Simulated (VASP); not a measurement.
Al16O25 (a cell with a defect), 41 atoms in the cell. The cell holds a defect, 41 atoms: a = 5.181 Å, b = 10.361 Å, c = 10.361 Å, α = 55.29°, β = 55.29°, γ = 55.29°. 

| Quantity | Value |
| --- | --- |
| Program | VASP 6.6.1 |
| Task | single point |
| Functional | PBE |
| Potentials or basis | VASP PAW PBE potentials, release 64 (Al, O) |
| Cutoff | 520 eV |
| k mesh | 1 × 1 × 1, shifted |
| Occupations | fermi-dirac, width 0.01 eV |
| Spin | no spin polarisation |
| Dipole correction | no |
| Charge | -2 |
| Further INCAR settings | LREAL = Auto; ALGO = Normal; EDIFF = 1e-06; NBANDS = 125; NELECT = 200.0 |

Potentials or basis: VASP PAW PBE potentials, release 64 (Al, O).

Run with:

```sh
$ cat potpaw_PBE.64/Al/POTCAR potpaw_PBE.64/O/POTCAR > POTCAR
$ mpirun -np 1 vasp_std > vasp.out
```

Hardware: 1 thread of Intel Xeon 8481C (shared host).

Question: How long does it take, and how much memory?

Answer: Run time: 3.7 min on 1 thread of Intel Xeon 8481C (shared host), peak memory 0.52 GiB. Counts: scf iterations 17, k points 1.
